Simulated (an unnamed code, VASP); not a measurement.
## ZnS in VASP and in the unnamed code

```
Zn S
1.0
     3.80714    0.00000    0.00000
    -1.90357    3.29708    0.00000
     0.00000    0.00000    6.24776
Zn S
2 2
Direct
  0.33333 0.66667 0.00539
  0.66667 0.33333 0.50539
  0.33333 0.66667 0.37961
  0.66667 0.33333 0.87961
```

Alike in both runs: functional r2SCAN; k mesh 12 × 12 × 6; occupations fermi-dirac, width 0.02 eV; no spin polarisation.

The unnamed code relaxed the structure, and its values are those at the end. VASP's run is a single point on that final structure, the one shown.

|  | VASP | unnamed code |
| --- | --- | --- |
| version | VASP 6.6.1 | unnamed code |
| potentials or method | VASP PAW PBE potentials, release 64 (Zn, S) | PAW plane waves |
| plane-wave cutoff (eV) | 520 | 500 |
| valence electrons in the cell | 36 | 36 |

|  | VASP | unnamed code | unnamed code less VASP |
| --- | --- | --- | --- |
| gap on the k mesh at the Fermi level (eV) | 2.78 | 2.77 | -0.012 |
| pressure (GPa) | 0.0 | 0.0 | +0.01 |

VASP's potentials were made for PBE, not for r2SCAN. With one functional, cell and mesh, what is left measures potentials, basis and numerics. The unnamed code's warnings: stress scf threshold loose.

Time and hardware:

- unnamed code: 29 s of wall time on 2 threads of an Intel Xeon 6975P-C (Granite Rapids), started by `dft run input.yaml --threads 2 --pin off --max-ram 5120MiB --backend cpu --events-out ev --progress --plain --runs-dir out`.

Each time is that of a single run on a host shared with other jobs, which can slow it. The unnamed code's time covers its whole relaxation, of 2 steps. The unnamed code was a development build.
